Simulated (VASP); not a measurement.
Crystal: Y.

```
Y
1.0
     0.00000    2.48500    2.48500
     2.48500    0.00000    2.48500
     2.48500    2.48500    0.00000
Y
1
Direct
  0.00000 0.00000 0.00000
```

This isn't the form of Y at room conditions, which is hcp.

```yaml
Program: VASP 6.6.1
Task: relaxation of cell and atoms
Functional: r2SCAN
Potentials_or_basis: VASP PAW PBE potentials, release 64 (Y_sv)
Cutoff: 600 eV
k_mesh: 15 × 15 × 15
Occupations: fermi-dirac, width 0.1 eV
Spin: no spin polarisation
```

At the start: pressure 3.6 GPa; volume 30.69 Å³/atom.

Task: Where does the relaxation end?

Result: Over 3 steps the energy falls by 28.6 meV/atom and the volume is 33.42 Å³/atom (+8.9 %); space group Fm-3m (No. 225, to 0.1 Å) before and after.

The path:
```
step  energy change (eV)  largest force (eV/Å)  pressure (GPa)  volume (Å³)
   1              0.0000                0.0000            3.55        30.69
   2             -0.0281                0.0000           -0.41        33.81
   3             -0.0286                0.0000            0.01        33.42
```

Final structure:
```
CELL_PARAMETERS angstrom
0.00000 2.55657 2.55657
2.55657 0.00000 2.55657
2.55657 2.55657 0.00000
ATOMIC_POSITIONS crystal
Y 0.00000 0.00000 0.00000
```

Caveat: the PAW data sets were made with another functional, which shifts forces and pressure a little.

Cost: the r2SCAN cell relaxation behind this took 19 min on one MPI rank of Intel Xeon 8259CL. Launch command: `mpirun -np 1 vasp_std > vasp.out`. The host was shared with other jobs.
